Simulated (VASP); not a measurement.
# WBrF4: single point with PBE

The system is WBrF4.

```
CELL_PARAMETERS angstrom
0.00000 3.20792 3.20792
3.20792 0.00000 3.20792
3.20792 3.20792 0.00000
ATOMIC_POSITIONS crystal
W 0.00000 0.00000 0.00000
Br 0.75000 0.75000 0.75000
F 0.37383 0.87851 0.37383
F 0.37383 0.37383 0.87851
F 0.37383 0.37383 0.37383
F 0.87851 0.37383 0.37383
```

The cell was generated, and may not be a known phase.

```json
{
  "Program": "VASP 6.6.1",
  "Task": "single point",
  "Functional": "PBE",
  "Potentials or basis": "VASP PAW PBE potentials, release 64 (W_sv, Br, F)",
  "Cutoff": "520 eV",
  "k mesh": "10 × 10 × 10",
  "Occupations": "gaussian, width 0.1 eV",
  "Spin": "collinear spin",
  "Starting moments": "[1.15, 0.0, 0.0, 0.0, 0.0, 0.0] μB",
  "Dipole correction": "no",
  "Further INCAR settings": "ALGO = Normal; EDIFF = 1e-07; NBANDS = 38"
}
```

```yaml
Pressure: -0.2 GPa
Band_gap_on_the_k_mesh: zero (filled and empty bands overlap)
Net_moment: 0.99 μB per cell
Site_moments: W +1.17; Br -0.11; F -0.06 μB
Valence_electrons_inside_the_program's_atomic_spheres: W 11.13; Br 4.72; F 6.02
```

Forces on the atoms (eV/Å):
```
W    0.000  0.000  0.000
Br   0.000  0.000  0.000
F   -0.001  0.001 -0.001
F   -0.001 -0.001  0.001
F    0.001  0.001  0.001
F    0.001 -0.001 -0.001
```

Levels at points of the mesh, in eV from the Fermi level:
Spin up:
| k point | band 22 | band 23 | band 24 | band 25 | band 26 | band 27 | band 28 | band 29 |
| --- | --- | --- | --- | --- | --- | --- | --- | --- |
| (0.00, 0.00, 0.00) | -0.13 | -0.13 | -0.13 | 0.51 | 0.51 | 0.96 | 0.96 | 0.96 |
| (0.50, 0.00, 0.00) | -1.47 | -0.59 | -0.50 | -0.50 | 0.11 | 0.11 | 1.25 | 1.25 |
| (0.50, 0.50, 0.00) | -2.09 | -0.47 | -0.47 | -0.35 | -0.18 | 0.48 | 1.02 | 1.02 |
Spin down:
```
           k point  band 22  band 23  band 24  band 25  band 26  band 27
(0.00, 0.00, 0.00)    -0.24    -0.24    -0.24     1.40     1.40     1.63
(0.50, 0.00, 0.00)    -1.58    -0.49    -0.49     0.21     0.89     0.89
(0.50, 0.50, 0.00)    -1.92    -0.58    -0.58     0.46     0.59     1.30
```

Wall time 5.3 min on 1 thread of Intel Xeon 8481C, with other jobs on the host, peak memory 0.36 GiB.

Caveat: spin-orbit coupling is left out, which moves the levels of the heavy elements.
